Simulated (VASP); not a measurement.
# HfC (Pmm2) in VASP: a series of runs

HfC is run at these levels: PBE; tasks: single point.

Everything below comes from runs of VASP 6.6.1. Logs are shortened: lines on timing, memory, paths and dates and some standing lists are left out, and cuts for length are marked.

## 1. The cell of the first run

It takes space group Pmm2 (No. 25, orthorhombic). The conventional cell has a = 2.439 Å, b = 4.695 Å, c = 2.562 Å, α = 90.00°, β = 90.00°, γ = 90.00°. Within 3.2 Å of Hf (site symmetry mm2) lie 4 C at 2.43 to 3.03 Å and 4 Hf at 2.44 to 2.56 Å. Within 3.2 Å of C (site symmetry mm2) lie 4 Hf at 2.43 to 3.03 Å and 4 C at 2.44 to 2.56 Å.

## 2. Single point, PBE

Input file INCAR:

```
SYSTEM = HfC
ALGO = Normal ; EDIFF = 1E-6
ENCUT = 600 ; GGA = PE
GGA_COMPAT = .False. ; ISIF = 2
ISMEAR = -1 ; LASPH = .True.
LCHARG = .False. ; LREAL = .False.
LWAVE = .False. ; NBANDS = 14
NELM = 120 ; PREC = Accurate
SIGMA = 0.03
```

Input file KPOINTS:

```
k-points
0
Gamma
  7 4 6
  0 0 0
```

Input file POSCAR:

```
HfC
1.0
    2.4394258800      0.0000000000      0.0000000000
    0.0000000000      4.6949966100      0.0000000000
    0.0000000000      0.0000000000      2.5622747300
Hf C
1 1
Direct
    0.0000000000      0.0000000000      0.0000000000
    0.0000000000      0.5000000000      0.7500000000
```

Potentials or basis: VASP PAW PBE potentials, release 64 (Hf_pv, C).

Command:

```bash
$ cat potpaw_PBE.64/Hf_pv/POTCAR potpaw_PBE.64/C/POTCAR > POTCAR
$ mpirun -np 1 vasp_std > vasp.out
```

OUTCAR:

```text
SYSTEM = HfC
   EDIFF = 1E-6
   ENCUT = 600
   GGA = PE
   ISIF = 2
   ISMEAR = -1
   LASPH = .True.
   LREAL = .False.
   NELM = 120
   PREC = Accurate

 ion  position               nearest neighbor table
   1  0.000  0.000  0.000-   2 2.43   2 2.43
   2  0.000  0.500  0.750-   1 2.43   1 2.43

  LATTYP: Found a simple orthorhombic cell.
 ALAT       =     2.4394258800
 B/A-ratio  =     1.0503597387
 C/A-ratio  =     1.9246317949

  Lattice vectors:

 A1 = (  -2.4394258800,   0.0000000000,   0.0000000000)
 A2 = (   0.0000000000,   0.0000000000,   2.5622747300)
 A3 = (   0.0000000000,   4.6949966100,   0.0000000000)

Analysis of symmetry for initial positions (statically):
=====================================================================
 Subroutine PRICEL returns:
 Original cell was already a primitive cell.

 Routine SETGRP: Setting up the symmetry group for a
 simple orthorhombic supercell.

 Subroutine GETGRP returns: Found  4 space group operations
 (whereof  4 operations were pure point group operations)
 out of a pool of  8 trial point group operations.

The static configuration has the point symmetry C_2v.

Analysis of symmetry for dynamics (positions and initial velocities):
=====================================================================
 Subroutine PRICEL returns:
 Original cell was already a primitive cell.

 Routine SETGRP: Setting up the symmetry group for a
 simple orthorhombic supercell.

 Subroutine GETGRP returns: Found  4 space group operations
 (whereof  4 operations were pure point group operations)
 out of a pool of  8 trial point group operations.

The dynamic configuration has the point symmetry C_2v.

 Subroutine INISYM returns: Found  4 space group operations
 (whereof  4 operations are pure point group operations),
 and found     1 'primitive' translations

----------------------------------------------------------------------------------------

                                     Primitive cell

  volume of cell :      29.3460

  direct lattice vectors                    reciprocal lattice vectors
     2.439425880  0.000000000  0.000000000     0.409932521  0.000000000  0.000000000
     0.000000000  4.694996610  0.000000000     0.000000000  0.212992699  0.000000000
     0.000000000  0.000000000  2.562274730     0.000000000  0.000000000  0.390278212

  length of vectors
     2.439425880  4.694996610  2.562274730     0.409932521  0.212992699  0.390278212

  position of ions in fractional coordinates (direct lattice)
     0.000000000  0.000000000  0.000000000
     0.000000000  0.500000000  0.750000000

  ion indices of the primitive-cell ions
   primitive index   ion index
                 1           1
                 2           2

----------------------------------------------------------------------------------------

 KPOINTS: k-points

Automatic generation of k-mesh.
 Grid dimensions read from file:
 generate k-points for:    7    4    6

 Generating k-lattice:

  Cartesian coordinates                     Fractional coordinates (reciprocal lattice)
     0.058561789  0.000000000  0.000000000     0.142857143  0.000000000  0.000000000
     0.000000000  0.053248175  0.000000000     0.000000000  0.250000000  0.000000000
     0.000000000  0.000000000  0.065046369     0.000000000  0.000000000  0.166666667

  Length of vectors
     0.058561789  0.053248175  0.065046369

  Shift w.r.t. Gamma in fractional coordinates (k-lattice)
     0.000000000  0.000000000  0.000000000

 Subroutine IBZKPT returns following result:
 ===========================================

 Found     48 irreducible k-points:

 Following reciprocal coordinates:
            Coordinates               Weight
  0.000000  0.000000  0.000000      1.000000
  0.142857  0.000000  0.000000      2.000000
  0.285714  0.000000  0.000000      2.000000
  0.428571  0.000000  0.000000      2.000000
  0.000000  0.250000  0.000000      2.000000
  0.142857  0.250000  0.000000      4.000000
[... 16 lines left out ...]
  0.285714  0.500000  0.166667      4.000000
  0.428571  0.500000  0.166667      4.000000
 [... further k-points ...]
   k-points           NKPTS =     48   k-points in BZ     NKDIM =     48   number of bands    NBANDS=     14
   number of dos      NEDOS =    301   number of ions     NIONS =      2
   total plane-waves  NPLWV =  16000
   dimension x,y,z NGX =    20 NGY =   40 NGZ =   20
   dimension x,y,z NGXF=    40 NGYF=   80 NGZF=   40
   ions per type =               1   1
   NGX,Y,Z   is equivalent  to a cutoff of  13.63, 14.16, 12.98 a.u.
   NGXF,Y,Z  is equivalent  to a cutoff of  27.26, 28.33, 25.95 a.u.
 SYSTEM =  HfC
   PREC   = accura    normal or accurate (medium, high low for compatibility)
   ISTART =      0    job   : 0-new  1-cont  2-samecut
   ICHARG =      2    charge: 1-file 2-atom 10-const
   ISPIN  =      1    spin polarized calculation?
   LNONCOLLINEAR =      F non collinear calculations
   LSORBIT =      F    spin-orbit coupling
   LASPH  =      T    aspherical Exc in radial PAW
   ENCUT  =  600.0 eV  44.10 Ry    6.64 a.u.   4.87  9.38  5.12*2*pi/ulx,y,z
   NELM   =    120;   NELMIN=  2; NELMDL= -5     # of ELM steps
   EDIFF  = 0.1E-05   stopping-criterion for ELM
   LREAL  =      F    real-space projection
   EDIFFG = 0.1E-04   stopping-criterion for IOM
   NSW    =      0    number of steps for IOM
   IBRION =     -1    ionic relax: 0-MD 1-quasi-New 2-CG
   NFREE  =      0    steps in history (QN), initial steepest desc. (CG)
   ISIF   =      2    stress and relaxation
   ISYM   =      2    0-nonsym 1-usesym 2-fastsym
   POTIM  = 0.5000    time-step for ionic-motion
   TEBEG  =    0.0;   TEEND  =   0.0 temperature during run
   PSTRESS=    0.0 pullay stress
   NELECT =      14.0000    total number of electrons
   NUPDOWN=      -1.0000    fix difference up-down
   EMIN   =  10.00;   EMAX   =-10.00  energy-range for DOS
   EFERMI =   0.00;   METHOD = LEGACY
   ISMEAR =    -1;   SIGMA  =   0.03  broadening in eV -4-tet -1-fermi 0-gaus
   EFERMI_NEDOS =   21; number of points for ismear=-14 and -15
   IALGO  =     38    algorithm
   IMIX   =      4    mixing-type and parameters
     AMIX     =   0.40;   BMIX     =  1.00
     AMIX_MAG =   1.60;   BMIX_MAG =  1.00
  volume/ion in A,a.u.               =      14.67        99.02
  Fermi-wavevector in a.u.,A,eV,Ry     =   1.279189  2.417316 22.263539  1.636324
  Thomas-Fermi vector in A             =   2.411689
   LORBIT       =      0    0 simple, 1 ext, 2 COOP (PROOUT), +10 PAW based schemes
   GGA     = PE    functional components
   LHFCALC =     F    Hartree Fock is set to
   AEXX    =    0.0000 exact exchange contribution
   IVDW    =     0    specifies the selected vdW correction
   LEPSILON=     F    determine dielectric tensor
   LRPA    =     F    only Hartree local field effects (RPA)
 non-spin polarized calculation
  energy-cutoff  :      600.00
  volume of cell :       29.35
 maximum number of plane-waves:       996
 NGX is ok and might be reduce to    20

 number of electron      14.0000002 magnetization

 Free energy of the ion-electron system (eV)
  ---------------------------------------------------
  ext. energy  EPLUGINS =         0.00000000
  ---------------------------------------------------
  free energy    TOTEN  =       -14.06570947 eV

  energy without entropy =      -14.05780849  energy(sigma->0) =      -14.06175898

 E-fermi :   4.3807     XC(G=0): -11.4828

 val. band max:        4.3728007361   @ k =   0.4286   0.2500   0.0000
 cond. band min:       4.3842034951   @ k =   0.4286   0.5000   0.1667
 fundamental gap:      0.0114027590
 Fermi energy:         4.3806894353

 k-point     1 :       0.0000    0.0000    0.0000
  band No.  band energies     occupation
      1     -25.6663      2.00000
      2     -24.3564      2.00000
      3     -23.8457      2.00000
      4      -7.3009      2.00000
      5       0.1549      2.00000
      6       1.9598      2.00000
      7       2.2259      2.00000
      8       7.6004      0.00000
      9       8.9053      0.00000
     10       9.5849      0.00000
     11      10.7900      0.00000
     12      12.1024      0.00000
     13      14.9661      0.00000
     14      15.1364      0.00000

 k-point     2 :       0.1429    0.0000    0.0000
  band No.  band energies     occupation
      1     -25.5706      2.00000
      2     -24.6679      2.00000
      3     -24.2823      2.00000
      4      -6.8943      2.00000
      5       1.0131      2.00000
      6       2.1540      2.00000
      7       3.5263      2.00000
      8       7.3154      0.00000
      9       7.8464      0.00000
     10       8.9630      0.00000
     11       9.8555      0.00000
     12      11.3270      0.00000
     13      13.1408      0.00000
     14      17.0464      0.00000

 k-point     3 :       0.2857    0.0000    0.0000
  band No.  band energies     occupation
      1     -26.2747      2.00000
      2     -25.3486      2.00000
      3     -24.1117      2.00000
      4      -5.7785      2.00000
      5       2.2593      2.00000
      6       2.5498      2.00000
      7       3.7899      2.00000
      8       5.9000      0.00000
      9       7.7927      0.00000
     10       8.4051      0.00000
     11      10.2344      0.00000
     12      10.6217      0.00000
     13      11.8685      0.00000
     14      18.3672      0.00000
[... 324 lines left out ...]
 k-point    23 :       0.2857    0.5000    0.1667
  band No.  band energies     occupation
      1     -26.1861      2.00000
      2     -25.2767      2.00000
      3     -24.8168      2.00000
      4      -4.7583      2.00000
      5       1.0721      2.00000
      6       3.2115      2.00000
      7       4.3273      1.71129
      8       6.2183      0.00000
      9       6.7076      0.00000
     10       7.5361      0.00000
     11       9.7582      0.00000
     12      10.1372      0.00000
     13      13.6874      0.00000
     14      18.3457      0.00000

 k-point    24 :       0.4286    0.5000    0.1667
  band No.  band energies     occupation
      1     -27.2943      2.00000
      2     -25.0929      2.00000
      3     -24.6540      2.00000
      4      -3.3769      2.00000
      5       0.5345      2.00000
      6       2.2922      2.00000
      7       4.3842      0.94150
      8       5.8831      0.00000
      9       5.9871      0.00000
     10       6.9970      0.00000
     11      10.5920      0.00000
     12      11.5379      0.00000
     13      14.3744      0.00000
     14      18.3993      0.00000

 [... further k-points ...]

------------------------ aborting loop because EDIFF is reached ----------------------------------------

  FORCE on cell =-STRESS in cart. coord.  units (eV):
  Direction    XX          YY          ZZ          XY          YZ          ZX
  --------------------------------------------------------------------------------------
  -------------------------------------------------------------------------------------
  Total       11.1598017     -9.3361416      4.6693352      0.0000000      0.0000000      0.0000000
  in kB      609.2821517   -509.7173419    254.9277018      0.0000000      0.0000000      0.0000000
  external PRESSURE =     118.1641705 kB  Pullay stress =       0.0000000 kB

 VOLUME and BASIS-vectors are now :
 -----------------------------------------------------------------------------
  energy-cutoff  :      600.00
  volume of cell :       29.35
      direct lattice vectors                 reciprocal lattice vectors
     2.439425880  0.000000000  0.000000000     0.409932521  0.000000000  0.000000000
     0.000000000  4.694996610  0.000000000     0.000000000  0.212992699  0.000000000
     0.000000000  0.000000000  2.562274730     0.000000000  0.000000000  0.390278212

 POSITION                                       TOTAL-FORCE (eV/Angst)
 -----------------------------------------------------------------------------------
      0.00000      0.00000      0.00000         0.000000      0.000000      0.134536
      0.00000      2.34750      1.92171         0.000000      0.000000     -0.134536
 -----------------------------------------------------------------------------------
    total drift:                               -0.000000     -0.000000      0.000062

  FREE ENERGIE OF THE ION-ELECTRON SYSTEM (eV)
  ---------------------------------------------------
  free  energy   TOTEN  =       -14.0657094681 eV

  energy  without entropy=      -14.0578084894  energy(sigma->0) =      -14.06175898
```

It took 32 s on 1 thread of Intel Xeon 8259CL, shared host; peak memory 0.16 GiB.

What came out:

| Quantity | Value |
| --- | --- |
| Free energy | -14.0657 eV |
| Pressure | 11.8 GPa |
| Largest force | 0.135 eV/Å |
| Band gap on the k mesh | zero (bands 7 and 8 overlap by 1.41 eV) |

Forces on the atoms (eV/Å):
```
Hf   0.000  0.000  0.135
C    0.000  0.000 -0.135
```

Levels at points of the mesh, in eV from the Fermi level:
| k point | band 4 | band 5 | band 6 | band 7 | band 8 | band 9 | band 10 | band 11 |
| --- | --- | --- | --- | --- | --- | --- | --- | --- |
| (0.00, 0.00, 0.00) | -11.68 | -4.23 | -2.42 | -2.15 | 3.22 | 4.52 | 5.20 | 6.41 |
| (0.00, 0.50, 0.00) | -10.88 | -6.04 | -2.70 | -2.05 | 3.46 | 4.12 | 6.19 | 7.81 |
| (0.00, 0.00, 0.50) | -8.86 | -4.03 | -3.31 | -1.39 | 2.62 | 4.94 | 5.43 | 5.99 |
| (0.00, 0.50, 0.50) | -8.74 | -4.07 | -2.32 | -1.27 | 1.17 | 3.02 | 5.05 | 5.61 |

Caveat: the k points lie up to 0.41 Å⁻¹ apart, too coarse for converged energies and pressures of a metal; spin-orbit coupling is left out, which moves the levels of the heavy elements.

## 3. Single point, PBE

Input file INCAR:

```
PREC     = Accurate       # precision mode
ENCUT    = 600            # plane-wave cutoff, eV
EDIFF    = 1E-6           # SCF threshold, eV
ISMEAR   = 0              # smearing method
SIGMA    = 0.018000000000000002 # smearing width, eV
LREAL    = False          # projectors in reciprocal space
LASPH    = True           # aspherical terms in the spheres
NELM     = 120            # most SCF steps
ALGO     = Normal         # electronic algorithm
ISIF     = 2              # what is computed and relaxed
LWAVE    = False          # write WAVECAR
LCHARG   = False          # write CHGCAR
GGA      = PE             # functional
NBANDS   = 14             # bands
GGA_COMPAT= False
```

Input file KPOINTS:

```
regular mesh
0
Gamma
  11 6 10
```

POSCAR is that of step 2.

Potentials or basis: VASP PAW PBE potentials, release 64 (Hf_pv, C).

Command:

```bash
$ cat potpaw_PBE.64/Hf_pv/POTCAR potpaw_PBE.64/C/POTCAR > POTCAR
$ mpirun -np 1 vasp_std > vasp.out
```

Run time: 2.2 min. Hardware: 1 thread of Intel Xeon (Emerald Rapids), shared host; peak memory 0.2 GiB.

It converged, with:

| Quantity | Value |
| --- | --- |
| Free energy | -14.1093 eV |
| Pressure | 10.6 GPa |
| Largest force | 0.126 eV/Å |
| Band gap on the k mesh | zero (bands 7 and 8 overlap by 1.67 eV) |

Forces in eV/Å, atoms in the order of the input:
```
Hf   0.000  0.000  0.126
C    0.000  0.000 -0.126
```

Stress tensor (GPa, compression positive):
```
 54.94   0.00   0.00
  0.00 -50.46   0.00
  0.00   0.00  27.24
```

Levels at points of the mesh, in eV from the Fermi level:
| k point | band 4 | band 5 | band 6 | band 7 | band 8 | band 9 | band 10 | band 11 |
| --- | --- | --- | --- | --- | --- | --- | --- | --- |
| (0.00, 0.00, 0.00) | -11.80 | -4.40 | -2.53 | -2.36 | 3.08 | 4.42 | 5.07 | 6.25 |
| (0.00, 0.50, 0.00) | -11.00 | -6.18 | -2.88 | -2.22 | 3.34 | 4.00 | 6.03 | 7.66 |
| (0.00, 0.00, 0.50) | -8.97 | -4.17 | -3.43 | -1.63 | 2.50 | 4.81 | 5.27 | 5.83 |
| (0.00, 0.50, 0.50) | -8.85 | -4.20 | -2.46 | -1.49 | 1.02 | 2.87 | 4.94 | 5.43 |

Caveat: the stress differs along the axes, from -50 to 55 GPa; spin-orbit coupling is left out, which moves the levels of the heavy elements.
